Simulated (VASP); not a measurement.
# Ge (Imma) in VASP: single point with PBEsol

Aim: the single point of Ge with PBEsol.

All numbers are computed with VASP 6.6.1; they aren't measurements. Logs are shortened: lines on timing, memory, paths and dates and some standing lists are left out, and cuts for length are marked.

## 1. The cell of the first run

Symmetry: Imma, No. 74, orthorhombic system. Conventional cell: a = 5.126 Å, b = 5.357 Å, c = 2.793 Å, α = 90.00°, β = 90.00°, γ = 90.00°. Within 3.5 Å of Ge (site symmetry mm2) lie 10 Ge at 2.66 to 3.40 Å.

## 2. Single point, PBEsol (strain +0.0450 x Voigt [0, 1, 0, 0, 0, 0])

The input, INCAR:

```
SYSTEM = Ge
  ALGO = Fast
  EDIFF = 1E-6
  ENCUT = 520
  GGA = PS
  ISIF = 2
  ISMEAR = 0
  LASPH = .TRUE.
  LCHARG = .FALSE.
  LREAL = .FALSE.
  LWAVE = .FALSE.
  NBANDS = 21
  NELM = 80
  PREC = Accurate
  SIGMA = 0.15
```

The input, KPOINTS:

```
k-points
0
G
  24 24 24
  0 0 0
```

The input, POSCAR:

```
Ge
1.0
   -2.5630127536      2.6783483275      1.3966622747
    2.5630127536     -2.6783483275      1.3966622747
    2.5630127536      2.6783483275     -1.3966622747
Ge
2
Direct
    0.2500000000      0.7500000000      0.5000000000
    0.5000000000      0.5000000000      0.0000000000
```

Potentials or basis: VASP PAW PBE potentials, release 64 (Ge_d).

On the command line:

```bash
cat potpaw_PBE.64/Ge_d/POTCAR > POTCAR
mpirun -np 1 vasp_std > vasp.out
```

OUTCAR:

```text
SYSTEM = Ge
   EDIFF = 1E-6
   ENCUT = 520
   GGA = PS
   ISIF = 2
   ISMEAR = 0
   LASPH = .TRUE.
   LREAL = .FALSE.
   NELM = 80
   PREC = Accurate

 ion  position               nearest neighbor table
   1  0.250  0.750  0.500-   2 2.66   2 2.66   2 2.77   2 2.77
   2  0.500  0.500  0.000-   1 2.66   1 2.66   1 2.77   1 2.77

  LATTYP: Found a body centered orthorhombic cell.
 ALAT       =     2.7933245494
 B/A-ratio  =     1.8350984343
 C/A-ratio  =     1.9176778639

  Lattice vectors:

 A1 = (   2.5630127536,  -2.6783483275,   1.3966622747)
 A2 = (  -2.5630127536,  -2.6783483275,  -1.3966622747)
 A3 = (   2.5630127536,   2.6783483275,  -1.3966622747)

Analysis of symmetry for initial positions (statically):
=====================================================================
 Subroutine PRICEL returns:
 Original cell was already a primitive cell.

 Routine SETGRP: Setting up the symmetry group for a
 body centered orthorhombic supercell.

 Subroutine GETGRP returns: Found  8 space group operations
 (whereof  4 operations were pure point group operations)
 out of a pool of  8 trial point group operations.

The static configuration has the point symmetry C_2v.
 The point group associated with its full space group is D_2h.

Analysis of symmetry for dynamics (positions and initial velocities):
=====================================================================
 Subroutine PRICEL returns:
 Original cell was already a primitive cell.

 Routine SETGRP: Setting up the symmetry group for a
 body centered orthorhombic supercell.

 Subroutine GETGRP returns: Found  8 space group operations
 (whereof  4 operations were pure point group operations)
 out of a pool of  8 trial point group operations.

The dynamic configuration has the point symmetry C_2v.
 The point group associated with its full space group is D_2h.

 Subroutine INISYM returns: Found  8 space group operations
 (whereof  4 operations are pure point group operations),
 and found     1 'primitive' translations

----------------------------------------------------------------------------------------

                                     Primitive cell

  volume of cell :      38.3503

  direct lattice vectors                    reciprocal lattice vectors
    -2.563012754  2.678348328  1.396662275     0.000000000  0.186682216  0.357996352
     2.563012754 -2.678348328  1.396662275     0.195082915  0.000000000  0.357996352
     2.563012754  2.678348328 -1.396662275     0.195082915  0.186682216  0.000000000

  length of vectors
     3.961470642  3.961470642  3.961470642     0.403746998  0.407699316  0.270014062

  position of ions in fractional coordinates (direct lattice)
     0.250000000  0.750000000  0.500000000
     0.500000000  0.500000000  0.000000000

  ion indices of the primitive-cell ions
   primitive index   ion index
                 1           1
                 2           2

----------------------------------------------------------------------------------------

 KPOINTS: k-points

Automatic generation of k-mesh.
 Grid dimensions read from file:
 generate k-points for:   24   24   24

 Generating k-lattice:

  Cartesian coordinates                     Fractional coordinates (reciprocal lattice)
     0.000000000  0.007778426  0.014916515     0.041666667  0.000000000  0.000000000
     0.008128455  0.000000000  0.014916515     0.000000000  0.041666667  0.000000000
     0.008128455  0.007778426  0.000000000     0.000000000  0.000000000  0.041666667

  Length of vectors
     0.016822792  0.016987471  0.011250586

  Shift w.r.t. Gamma in fractional coordinates (k-lattice)
     0.000000000  0.000000000  0.000000000

 Subroutine IBZKPT returns following result:
 ===========================================

 Found   1963 irreducible k-points:

 Following reciprocal coordinates:
            Coordinates               Weight
  0.000000  0.000000  0.000000      1.000000
  0.041667  0.000000  0.000000      4.000000
  0.083333 -0.000000  0.000000      4.000000
  0.125000  0.000000 -0.000000      4.000000
  0.166667  0.000000  0.000000      4.000000
  0.208333  0.000000 -0.000000      4.000000
[... 16 lines left out ...]
  0.375000  0.041667  0.000000      8.000000
  0.416667  0.041667 -0.000000      8.000000
 [... further k-points ...]
   k-points           NKPTS =   1963   k-points in BZ     NKDIM =   1963   number of bands    NBANDS=     21
   number of dos      NEDOS =    301   number of ions     NIONS =      2
   total plane-waves  NPLWV =  27000
   dimension x,y,z NGX =    30 NGY =   30 NGZ =   30
   dimension x,y,z NGXF=    60 NGYF=   60 NGZF=   60
   ions per type =               2
   NGX,Y,Z   is equivalent  to a cutoff of  12.59, 12.59, 12.59 a.u.
   NGXF,Y,Z  is equivalent  to a cutoff of  25.18, 25.18, 25.18 a.u.
 SYSTEM =  Ge
   PREC   = accura    normal or accurate (medium, high low for compatibility)
   ISTART =      0    job   : 0-new  1-cont  2-samecut
   ICHARG =      2    charge: 1-file 2-atom 10-const
   ISPIN  =      1    spin polarized calculation?
   LNONCOLLINEAR =      F non collinear calculations
   LSORBIT =      F    spin-orbit coupling
   LASPH  =      T    aspherical Exc in radial PAW
   ENCUT  =  520.0 eV  38.22 Ry    6.18 a.u.   7.37  7.37  7.37*2*pi/ulx,y,z
   NELM   =     80;   NELMIN=  2; NELMDL= -5     # of ELM steps
   EDIFF  = 0.1E-05   stopping-criterion for ELM
   LREAL  =      F    real-space projection
   EDIFFG = 0.1E-04   stopping-criterion for IOM
   NSW    =      0    number of steps for IOM
   IBRION =     -1    ionic relax: 0-MD 1-quasi-New 2-CG
   NFREE  =      0    steps in history (QN), initial steepest desc. (CG)
   ISIF   =      2    stress and relaxation
   ISYM   =      2    0-nonsym 1-usesym 2-fastsym
   POTIM  = 0.5000    time-step for ionic-motion
   TEBEG  =    0.0;   TEEND  =   0.0 temperature during run
   PSTRESS=    0.0 pullay stress
   NELECT =      28.0000    total number of electrons
   NUPDOWN=      -1.0000    fix difference up-down
   EMIN   =  10.00;   EMAX   =-10.00  energy-range for DOS
   EFERMI =   0.00;   METHOD = LEGACY
   ISMEAR =     0;   SIGMA  =   0.15  broadening in eV -4-tet -1-fermi 0-gaus
   EFERMI_NEDOS =   21; number of points for ismear=-14 and -15
   IALGO  =     68    algorithm
   IMIX   =      4    mixing-type and parameters
     AMIX     =   0.40;   BMIX     =  1.00
     AMIX_MAG =   1.60;   BMIX_MAG =  1.00
  volume/ion in A,a.u.               =      19.18       129.40
  Fermi-wavevector in a.u.,A,eV,Ry     =   1.474137  2.785714 29.566536  2.173079
  Thomas-Fermi vector in A             =   2.588945
   LORBIT       =      0    0 simple, 1 ext, 2 COOP (PROOUT), +10 PAW based schemes
   GGA     = PS    functional components
   LHFCALC =     F    Hartree Fock is set to
   AEXX    =    0.0000 exact exchange contribution
   IVDW    =     0    specifies the selected vdW correction
   LEPSILON=     F    determine dielectric tensor
   LRPA    =     F    only Hartree local field effects (RPA)
 non-spin polarized calculation
 RMM-DIIS sequential band-by-band and
 Gauss-broadening in eV      SIGMA  =   0.15
  energy-cutoff  :      520.00
  volume of cell :       38.35
 maximum number of plane-waves:      1056
 NGX is ok and might be reduce to    30

 number of electron      28.0000018 magnetization

 Free energy of the ion-electron system (eV)
  ---------------------------------------------------
  ext. energy  EPLUGINS =         0.00000000
  ---------------------------------------------------
  free energy    TOTEN  =        -9.50473585 eV

  energy without entropy =       -9.49533757  energy(sigma->0) =       -9.50003671

 E-fermi :   6.2521     XC(G=0): -11.2941

 val. band max:        6.2499528014   @ k =   0.1250  -0.4167   0.0833
 cond. band min:       6.2522220365   @ k =  -0.2083  -0.4167   0.0833
 fundamental gap:      0.0022692351
 Fermi energy:         6.2521423307

 k-point     1 :       0.0000    0.0000    0.0000
  band No.  band energies     occupation
      1     -18.3662      2.00000
      2     -18.3329      2.00000
      3     -18.3050      2.00000
      4     -18.2950      2.00000
      5     -18.1974      2.00000
      6     -18.1958      2.00000
[... 13 lines left out ...]
     20      17.0486      0.00000
     21      18.8714      0.00000

 k-point     2 :       0.0417    0.0000    0.0000
  band No.  band energies     occupation
      1     -18.3656      2.00000
      2     -18.3305      2.00000
      3     -18.3020      2.00000
      4     -18.2942      2.00000
      5     -18.1994      2.00000
      6     -18.1981      2.00000
[... 13 lines left out ...]
     20      17.1629      0.00000
     21      19.0165      0.00000

 k-point     3 :       0.0833   -0.0000    0.0000
  band No.  band energies     occupation
      1     -18.3639      2.00000
      2     -18.3232      2.00000
      3     -18.2932      2.00000
      4     -18.2920      2.00000
      5     -18.2046      2.00000
      6     -18.2026      2.00000
[... 13 lines left out ...]
     20      17.3671      0.00000
     21      18.7775      0.00000

 k-point     4 :       0.1250    0.0000   -0.0000
  band No.  band energies     occupation
      1     -18.3608      2.00000
      2     -18.3118      2.00000
      3     -18.2884      2.00000
      4     -18.2799      2.00000
      5     -18.2117      2.00000
      6     -18.2078      2.00000
[... 13 lines left out ...]
     20      16.9814      0.00000
     21      17.8968      0.00000

 k-point     5 :       0.1667    0.0000    0.0000
  band No.  band energies     occupation
      1     -18.3565      2.00000
      2     -18.2976      2.00000
      3     -18.2837      2.00000
      4     -18.2643      2.00000
      5     -18.2203      2.00000
      6     -18.2122      2.00000
[... 13 lines left out ...]
     20      16.1919      0.00000
     21      17.3555      0.00000

 k-point     6 :       0.2083    0.0000   -0.0000
  band No.  band energies     occupation
      1     -18.3511      2.00000
      2     -18.2826      2.00000
      3     -18.2784      2.00000
      4     -18.2500      2.00000
      5     -18.2294      2.00000
      6     -18.2138      2.00000
[... 13 lines left out ...]
     20      15.4430      0.00000
     21      17.2162      0.00000

 k-point     7 :       0.2500    0.0000   -0.0000
  band No.  band energies     occupation
      1     -18.3453      2.00000
      2     -18.2731      2.00000
      3     -18.2703      2.00000
      4     -18.2427      2.00000
      5     -18.2383      2.00000
      6     -18.2123      2.00000
[... 13 lines left out ...]
     20      14.8051      0.00000
     21      17.3782      0.00000
[... 291 lines left out ...]
      1     -18.3420      2.00000
      2     -18.2706      2.00000
      3     -18.2637      2.00000
      4     -18.2452      2.00000
      5     -18.2391      2.00000
      6     -18.2143      2.00000
[... 13 lines left out ...]
     20      14.1273      0.00000
     21      17.4219      0.00000

 k-point    21 :       0.2917    0.0417    0.0000
  band No.  band energies     occupation
      1     -18.3367      2.00000
      2     -18.2703      2.00000
      3     -18.2627      2.00000
      4     -18.2476      2.00000
      5     -18.2455      2.00000
      6     -18.2195      2.00000
[... 13 lines left out ...]
     20      13.8530      0.00000
     21      17.8797      0.00000

 k-point    22 :       0.3333    0.0417    0.0000
  band No.  band energies     occupation
      1     -18.3322      2.00000
      2     -18.2742      2.00000
      3     -18.2628      2.00000
      4     -18.2531      2.00000
      5     -18.2455      2.00000
      6     -18.2241      2.00000
[... 13 lines left out ...]
     20      14.6404      0.00000
     21      18.4120      0.00000

 k-point    23 :       0.3750    0.0417    0.0000
  band No.  band energies     occupation
      1     -18.3285      2.00000
      2     -18.2785      2.00000
      3     -18.2657      2.00000
      4     -18.2574      2.00000
      5     -18.2417      2.00000
      6     -18.2278      2.00000
[... 13 lines left out ...]
     20      15.7155      0.00000
     21      18.9604      0.00000

 k-point    24 :       0.4167    0.0417   -0.0000
  band No.  band energies     occupation
      1     -18.3258      2.00000
      2     -18.2815      2.00000
      3     -18.2708      2.00000
      4     -18.2578      2.00000
      5     -18.2383      2.00000
      6     -18.2302      2.00000
[... 13 lines left out ...]
     20      16.8724      0.00000
     21      18.2792      0.00000

 [... further k-points ...]

------------------------ aborting loop because EDIFF is reached ----------------------------------------

  FORCE on cell =-STRESS in cart. coord.  units (eV):
  Direction    XX          YY          ZZ          XY          YZ          ZX
  --------------------------------------------------------------------------------------
  -------------------------------------------------------------------------------------
  Total       -0.0576700     -1.4581001     -0.2931524      0.0000000      0.0000000      0.0000000
  in kB       -2.4093027    -60.9156257    -12.2471429      0.0000000      0.0000000      0.0000000
  external PRESSURE =     -25.1906904 kB  Pullay stress =       0.0000000 kB

 VOLUME and BASIS-vectors are now :
 -----------------------------------------------------------------------------
  energy-cutoff  :      520.00
  volume of cell :       38.35
      direct lattice vectors                 reciprocal lattice vectors
    -2.563012754  2.678348328  1.396662275     0.000000000  0.186682216  0.357996352
     2.563012754 -2.678348328  1.396662275     0.195082915  0.000000000  0.357996352
     2.563012754  2.678348328 -1.396662275     0.195082915  0.186682216  0.000000000

 POSITION                                       TOTAL-FORCE (eV/Angst)
 -----------------------------------------------------------------------------------
      2.56301      0.00000      0.69833         0.000000      0.000000     -0.084682
      0.00000      0.00000      1.39666        -0.000000     -0.000000      0.084682
 -----------------------------------------------------------------------------------
    total drift:                                0.000000     -0.000000      0.000000

  FREE ENERGIE OF THE ION-ELECTRON SYSTEM (eV)
  ---------------------------------------------------
  free  energy   TOTEN  =        -9.5047358473 eV

  energy  without entropy=       -9.4953375678  energy(sigma->0) =       -9.50003671
```

Run time: 32 min. Hardware: 1 thread of Oxide Virtual Turin-like, shared host; peak memory 1.1 GiB.

Results:

```
Free energy            : -9.5047 eV
Pressure               : -2.5 GPa
Largest force          : 0.085 eV/Å
Band gap on the k mesh : zero (bands 14 and 15 overlap by 5.16 eV)
```

Forces in eV/Å, atoms in the order of the input:
```
Ge   0.000  0.000 -0.085
Ge   0.000  0.000  0.085
```

Stress tensor (GPa, compression positive):
```
-0.24  0.00  0.00
 0.00 -6.09  0.00
 0.00  0.00 -1.22
```

Levels at points of the mesh, in eV from the Fermi level:
```csv
k point,band 11,band 12,band 13,band 14,band 15,band 16,band 17,band 18
"(0.00, 0.00, 0.00)",-13.00,-4.36,-2.59,-1.98,3.29,6.40,8.06,8.20
"(0.50, 0.00, 0.00)",-7.91,-6.12,-2.45,-1.71,-1.26,2.65,3.02,5.02
"(0.00, 0.50, 0.00)",-7.70,-6.21,-2.87,-2.23,-1.05,2.50,3.91,5.63
"(0.50, 0.50, 0.00)",-10.38,-10.38,0.45,0.45,1.80,1.80,7.68,7.68
"(0.50, 0.50, 0.50)",-9.22,-8.46,-5.71,-5.67,6.43,6.44,9.89,10.94
```

Caveat: the cell differs from its parent crystal (strain +0.0450 x Voigt [0, 1, 0, 0, 0, 0]); the stress differs along the axes, from -6 to -0 GPa; the PAW data sets were made with another functional, which shifts forces and pressure a little.
